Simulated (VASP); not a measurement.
# CoSn (P6/mmm) in VASP: notebook

The runs below take CoSn through single point, with PBE.

Program: VASP 6.6.1. These are calculated values, not measurements. Logs are shortened: lines on timing, memory, paths and dates and some standing lists are left out, and cuts for length are marked.

## Step 1: The cell of the first run

The structure is hexagonal, space group P6/mmm (No. 191). Conventional cell: a = 5.295 Å, b = 5.295 Å, c = 4.233 Å, α = 90.00°, β = 90.00°, γ = 120.00°. Co (site symmetry mmm) has 6 Sn at 2.61 to 2.65 Å and 4 Co at 2.65 Å within 3.4 Å. Sn (site symmetry -6m2) has 6 Co at 2.61 Å and 3 Sn at 3.06 Å within 3.4 Å. Sn (site symmetry 6/mmm) has 6 Co at 2.65 Å within 3.5 Å.

## Step 2: Single point, PBE

INCAR

```
SYSTEM = CoSn
PREC = Accurate ; ENCUT = 520
EDIFF = 1E-7 ; ISMEAR = 0
SIGMA = 0.1 ; LREAL = .FALSE.
LASPH = .TRUE. ; NELM = 60
ALGO = Fast ; ISIF = 2
LWAVE = .FALSE. ; LCHARG = .TRUE.
GGA = PE ; LELF = .TRUE.
LVHAR = .TRUE. ; NBANDS = 44
```

KPOINTS

```
regular mesh
0
G
  12 12 10
  0 0 0
```

POSCAR

```
CoSn
1.0
    5.2952200950      0.0000000000      0.0000000000
   -2.6476100475      4.5857951209      0.0000000000
    0.0000000000      0.0000000000      4.2327251252
Co Sn
3 3
Direct
    0.0000000000      0.5000000000      0.0000000000
    0.5000000000      0.5000000000      0.0000000000
    0.5000000000      0.0000000000      0.0000000000
    0.6666666667      0.3333333333      0.5000000000
    0.3333333333      0.6666666667      0.5000000000
    0.0000000000      0.0000000000      0.0000000000
```

Potentials or basis: VASP PAW PBE potentials, release 64 (Co, Sn_d).

The run is started by

```console
> cat potpaw_PBE.64/Co/POTCAR potpaw_PBE.64/Sn_d/POTCAR > POTCAR
> mpirun -np 1 vasp_std > vasp.out
```

OUTCAR:

```text
SYSTEM = CoSn
   PREC = Accurate
   ENCUT = 520
   EDIFF = 1E-7
   ISMEAR = 0
   LREAL = .FALSE.
   LASPH = .TRUE.
   NELM = 60
   ISIF = 2
   GGA = PE

 ion  position               nearest neighbor table
   1  0.000  0.500  0.000-   4 2.61   5 2.61   4 2.61   5 2.61   2 2.65   2 2.65   6 2.65   6 2.65
                             3 2.65   3 2.65
   2  0.500  0.500  0.000-   4 2.61   5 2.61   4 2.61   5 2.61   1 2.65   1 2.65   6 2.65   3 2.65
                             3 2.65   6 2.65
   3  0.500  0.000  0.000-   4 2.61   5 2.61   4 2.61   5 2.61   6 2.65   6 2.65   1 2.65   2 2.65
                             2 2.65   1 2.65
   4  0.667  0.333  0.500-   1 2.61   1 2.61   3 2.61   3 2.61   2 2.61   2 2.61   5 3.06   5 3.06
                             5 3.06   6 3.72   6 3.72   6 3.72   6 3.72   6 3.72   6 3.72
   5  0.333  0.667  0.500-   1 2.61   1 2.61   3 2.61   3 2.61   2 2.61   2 2.61   4 3.06   4 3.06
                             4 3.06   6 3.72   6 3.72   6 3.72   6 3.72   6 3.72   6 3.72
   6  0.000  0.000  0.000-   3 2.65   3 2.65   1 2.65   1 2.65   2 2.65   2 2.65   5 3.72   4 3.72
                             5 3.72   4 3.72   4 3.72   5 3.72   5 3.72   4 3.72   5 3.72   5 3.72

  LATTYP: Found a hexagonal cell.
 ALAT       =     5.2952200950
 C/A-ratio  =     0.7993482895

  Lattice vectors:

 A1 = (   5.2952200950,   0.0000000000,   0.0000000000)
 A2 = (  -2.6476100475,   4.5857951209,   0.0000000000)
 A3 = (   0.0000000000,   0.0000000000,   4.2327251252)

Analysis of symmetry for initial positions (statically):
=====================================================================
 Subroutine PRICEL returns:
 Original cell was already a primitive cell.

 Routine SETGRP: Setting up the symmetry group for a
 hexagonal supercell.

 Subroutine GETGRP returns: Found 24 space group operations
 (whereof 24 operations were pure point group operations)
 out of a pool of 24 trial point group operations.

The static configuration has the point symmetry D_6h.

Analysis of symmetry for dynamics (positions and initial velocities):
=====================================================================
 Subroutine PRICEL returns:
 Original cell was already a primitive cell.

 Routine SETGRP: Setting up the symmetry group for a
 hexagonal supercell.

 Subroutine GETGRP returns: Found 24 space group operations
 (whereof 24 operations were pure point group operations)
 out of a pool of 24 trial point group operations.

The dynamic configuration has the point symmetry D_6h.

 Subroutine INISYM returns: Found 24 space group operations
 (whereof 24 operations are pure point group operations),
 and found     1 'primitive' translations

----------------------------------------------------------------------------------------

                                     Primitive cell

  volume of cell :     102.7824

  direct lattice vectors                    reciprocal lattice vectors
     5.295220095  0.000000000  0.000000000     0.188849563  0.109032346  0.000000000
    -2.647610048  4.585795121  0.000000000     0.000000000  0.218064692  0.000000000
     0.000000000  0.000000000  4.232725125     0.000000000  0.000000000  0.236254415

  length of vectors
     5.295220095  5.295220095  4.232725125     0.218064692  0.218064692  0.236254415

  position of ions in fractional coordinates (direct lattice)
     0.000000000  0.500000000  0.000000000
     0.500000000  0.500000000  0.000000000
     0.500000000  0.000000000  0.000000000
     0.666666667  0.333333333  0.500000000
     0.333333333  0.666666667  0.500000000
     0.000000000  0.000000000  0.000000000

  ion indices of the primitive-cell ions
   primitive index   ion index
                 1           1
                 2           2
                 3           3
                 4           4
                 5           5
                 6           6

----------------------------------------------------------------------------------------

 KPOINTS: regular mesh

Automatic generation of k-mesh.
 Grid dimensions read from file:
 generate k-points for:   12   12   10

 Generating k-lattice:

  Cartesian coordinates                     Fractional coordinates (reciprocal lattice)
     0.015737464  0.009086029  0.000000000     0.083333333  0.000000000  0.000000000
     0.000000000  0.018172058  0.000000000     0.000000000  0.083333333  0.000000000
     0.000000000  0.000000000  0.023625442     0.000000000  0.000000000  0.100000000

  Length of vectors
     0.018172058  0.018172058  0.023625442

  Shift w.r.t. Gamma in fractional coordinates (k-lattice)
     0.000000000  0.000000000  0.000000000

 Subroutine IBZKPT returns following result:
 ===========================================

 Found    114 irreducible k-points:

 Following reciprocal coordinates:
            Coordinates               Weight
  0.000000  0.000000  0.000000      1.000000
  0.083333 -0.000000  0.000000      6.000000
  0.166667  0.000000  0.000000      6.000000
  0.250000  0.000000  0.000000      6.000000
  0.333333  0.000000  0.000000      6.000000
  0.416667  0.000000  0.000000      6.000000
[... 16 lines left out ...]
  0.250000  0.000000  0.100000     12.000000
  0.333333  0.000000  0.100000     12.000000
 [... further k-points ...]
   k-points           NKPTS =    114   k-points in BZ     NKDIM =    114   number of bands    NBANDS=     44
   number of dos      NEDOS =    301   number of ions     NIONS =      6
   total plane-waves  NPLWV =  51200
   dimension x,y,z NGX =    40 NGY =   40 NGZ =   32
   dimension x,y,z NGXF=    80 NGYF=   80 NGZF=   64
   ions per type =               3   3
   NGX,Y,Z   is equivalent  to a cutoff of  12.56, 12.56, 12.57 a.u.
   NGXF,Y,Z  is equivalent  to a cutoff of  25.12, 25.12, 25.14 a.u.
 SYSTEM =  CoSn
   PREC   = accura    normal or accurate (medium, high low for compatibility)
   ISTART =      0    job   : 0-new  1-cont  2-samecut
   ICHARG =      2    charge: 1-file 2-atom 10-const
   ISPIN  =      1    spin polarized calculation?
   LNONCOLLINEAR =      F non collinear calculations
   LSORBIT =      F    spin-orbit coupling
   LASPH  =      T    aspherical Exc in radial PAW
   ENCUT  =  520.0 eV  38.22 Ry    6.18 a.u.   9.85  9.85  7.87*2*pi/ulx,y,z
   NELM   =     60;   NELMIN=  2; NELMDL= -5     # of ELM steps
   EDIFF  = 0.1E-06   stopping-criterion for ELM
   LREAL  =      F    real-space projection
   EDIFFG = 0.1E-05   stopping-criterion for IOM
   NSW    =      0    number of steps for IOM
   IBRION =     -1    ionic relax: 0-MD 1-quasi-New 2-CG
   NFREE  =      0    steps in history (QN), initial steepest desc. (CG)
   ISIF   =      2    stress and relaxation
   ISYM   =      2    0-nonsym 1-usesym 2-fastsym
   POTIM  = 0.5000    time-step for ionic-motion
   TEBEG  =    0.0;   TEEND  =   0.0 temperature during run
   PSTRESS=    0.0 pullay stress
   NELECT =      69.0000    total number of electrons
   NUPDOWN=      -1.0000    fix difference up-down
   EMIN   =  10.00;   EMAX   =-10.00  energy-range for DOS
   EFERMI =   0.00;   METHOD = LEGACY
   ISMEAR =     0;   SIGMA  =   0.10  broadening in eV -4-tet -1-fermi 0-gaus
   EFERMI_NEDOS =   21; number of points for ismear=-14 and -15
   IALGO  =     68    algorithm
   IMIX   =      4    mixing-type and parameters
     AMIX     =   0.40;   BMIX     =  1.00
     AMIX_MAG =   1.60;   BMIX_MAG =  1.00
  volume/ion in A,a.u.               =      17.13       115.60
  Fermi-wavevector in a.u.,A,eV,Ry     =   1.433458  2.708843 27.957273  2.054802
  Thomas-Fermi vector in A             =   2.552974
   LORBIT       =      0    0 simple, 1 ext, 2 COOP (PROOUT), +10 PAW based schemes
   GGA     = PE    functional components
   LHFCALC =     F    Hartree Fock is set to
   AEXX    =    0.0000 exact exchange contribution
   IVDW    =     0    specifies the selected vdW correction
   LEPSILON=     F    determine dielectric tensor
   LRPA    =     F    only Hartree local field effects (RPA)
 non-spin polarized calculation
 RMM-DIIS sequential band-by-band and
 Gauss-broadening in eV      SIGMA  =   0.10
  energy-cutoff  :      520.00
  volume of cell :      102.78
 maximum number of plane-waves:      2790
 NGX is ok and might be reduce to    40
   NGX = 19   NGY = 19   NGZ = 15

 number of electron      69.0000015 magnetization

 Free energy of the ion-electron system (eV)
  ---------------------------------------------------
  ext. energy  EPLUGINS =         0.00000000
  ---------------------------------------------------
  free energy    TOTEN  =       -33.25592283 eV

  energy without entropy =      -33.24457407  energy(sigma->0) =      -33.25024845

 E-fermi :   9.7594     XC(G=0): -11.7041

 val. band max:        9.7577664923   @ k =   0.2500   0.0833   0.3000
 cond. band min:       9.7750573485   @ k =   0.0000   0.0000   0.4000
 fundamental gap:      0.0172908562
 Fermi energy:         9.7593796873

 k-point     1 :       0.0000    0.0000    0.0000
  band No.  band energies     occupation
      1     -11.7568      2.00000
      2     -11.6448      2.00000
      3     -11.6448      2.00000
      4     -11.6244      2.00000
      5     -11.6244      2.00000
      6     -11.5220      2.00000
[... 36 lines left out ...]
     43      15.6165      0.00000
     44      16.2986      0.00000

 k-point     2 :       0.0833   -0.0000    0.0000
  band No.  band energies     occupation
      1     -11.7563      2.00000
      2     -11.6454      2.00000
      3     -11.6449      2.00000
      4     -11.6303      2.00000
      5     -11.6276      2.00000
      6     -11.5331      2.00000
[... 36 lines left out ...]
     43      15.4864      0.00000
     44      15.5214      0.00000

 k-point     3 :       0.1667    0.0000    0.0000
  band No.  band energies     occupation
      1     -11.7549      2.00000
      2     -11.6469      2.00000
      3     -11.6446      2.00000
      4     -11.6439      2.00000
      5     -11.6362      2.00000
      6     -11.5438      2.00000
[... 976 lines left out ...]
     43      14.3015      0.00000
     44      16.2022      0.00000

 k-point    24 :       0.3333    0.0000    0.1000
  band No.  band energies     occupation
      1     -11.7500      2.00000
      2     -11.6749      2.00000
      3     -11.6606      2.00000
      4     -11.6472      2.00000
      5     -11.6399      2.00000
      6     -11.5502      2.00000
[... 36 lines left out ...]
     43      14.3673      0.00000
     44      15.8730      0.00000

 [... further k-points ...]

------------------------ aborting loop because EDIFF is reached ----------------------------------------

  FORCE on cell =-STRESS in cart. coord.  units (eV):
  Direction    XX          YY          ZZ          XY          YZ          ZX
  --------------------------------------------------------------------------------------
  -------------------------------------------------------------------------------------
  Total       -0.0223003     -0.0223003     -0.0882705      0.0000000     -0.0000000      0.0000000
  in kB       -0.3476185     -0.3476185     -1.3759659      0.0000000     -0.0000000      0.0000000
  external PRESSURE =      -0.6904010 kB  Pullay stress =       0.0000000 kB

 VOLUME and BASIS-vectors are now :
 -----------------------------------------------------------------------------
  energy-cutoff  :      520.00
  volume of cell :      102.78
      direct lattice vectors                 reciprocal lattice vectors
     5.295220095  0.000000000  0.000000000     0.188849563  0.109032346  0.000000000
    -2.647610048  4.585795121  0.000000000     0.000000000  0.218064692  0.000000000
     0.000000000  0.000000000  4.232725125     0.000000000  0.000000000  0.236254415

 POSITION                                       TOTAL-FORCE (eV/Angst)
 -----------------------------------------------------------------------------------
     -1.32381      2.29290      0.00000        -0.000000      0.000000      0.000000
      1.32381      2.29290      0.00000        -0.000000      0.000000      0.000000
      2.64761      0.00000      0.00000        -0.000000      0.000000      0.000000
      2.64761      1.52860      2.11636         0.000000      0.000000      0.000000
     -0.00000      3.05720      2.11636        -0.000000      0.000000      0.000000
      0.00000      0.00000      0.00000        -0.000000      0.000000      0.000000
 -----------------------------------------------------------------------------------
    total drift:                               -0.000000      0.000000     -0.000000

  FREE ENERGIE OF THE ION-ELECTRON SYSTEM (eV)
  ---------------------------------------------------
  free  energy   TOTEN  =       -33.2559228284 eV

  energy  without entropy=      -33.2445740702  energy(sigma->0) =      -33.25024845
```

Run time: 6.5 min. Hardware: 1 thread of AMD EPYC 9R45 (Zen 5), shared host; peak memory 0.48 GiB.

Results:

```
Free energy            : -33.2559 eV
Pressure               : -0.1 GPa
Band gap on the k mesh : zero (an odd number of electrons rules out a gap without spin polarisation)
```

Stress tensor (GPa, compression positive):
```
-0.03  0.00  0.00
 0.00 -0.03  0.00
 0.00  0.00 -0.14
```

Caveat: spin-orbit coupling is left out, which moves the levels of the heavy elements; the run has no spin polarisation. Spin polarisation is off, so any magnetic state and its effect on volume and gap are missing.

## Step 3: Single point, PBE

INCAR

```
ALGO     = Fast           # electronic algorithm
EDIFF    = 1E-6           # SCF threshold, eV
ENCUT    = 520            # plane-wave cutoff, eV
GGA      = PE             # functional
ISIF     = 2              # what is computed and relaxed
ISMEAR   = 0              # smearing method
LASPH    = T              # aspherical terms in the spheres
LCHARG   = F              # write CHGCAR
LREAL    = F              # projectors in reciprocal space
LWAVE    = F              # write WAVECAR
NBANDS   = 44             # bands
NELM     = 60             # most SCF steps
PREC     = Accurate       # precision mode
SIGMA    = 0.1            # smearing width, eV
```

KPOINTS

```
k-points
0
Gamma
  12 12 10
```

POSCAR is that of step 2.

Potentials or basis: VASP PAW PBE potentials, release 64 (Co, Sn_d).

The run is started by

```console
> cat potpaw_PBE.64/Co/POTCAR potpaw_PBE.64/Sn_d/POTCAR > POTCAR
> mpirun -np 1 vasp_std > vasp.out
```

It took 7.3 min on 1 thread of AMD EPYC 9R45 (Zen 5), shared host; peak memory 0.47 GiB.

The run converged. Its results:

```
Free energy            : -33.2559 eV
Pressure               : -0.1 GPa
Band gap on the k mesh : zero (an odd number of electrons rules out a gap without spin polarisation)
```

Stress tensor (GPa, compression positive):
```
-0.06  0.00  0.00
 0.00 -0.06  0.00
 0.00  0.00 -0.16
```

Levels at points of the mesh, in eV from the Fermi level:
```
           k point  band 32  band 33  band 34  band 35  band 36  band 37
(0.00, 0.00, 0.00)    -0.43    -0.40    -0.40     0.50     0.58     1.34
(0.50, 0.00, 0.00)    -0.41    -0.41     0.71     1.00     1.63     1.77
(0.00, 0.00, 0.50)    -0.49    -0.48    -0.48    -0.39    -0.39    -0.13
(0.50, 0.00, 0.50)    -0.68    -0.48    -0.43    -0.39    -0.14     0.43
```

Caveat: spin-orbit coupling is left out, which moves the levels of the heavy elements; the run has no spin polarisation.
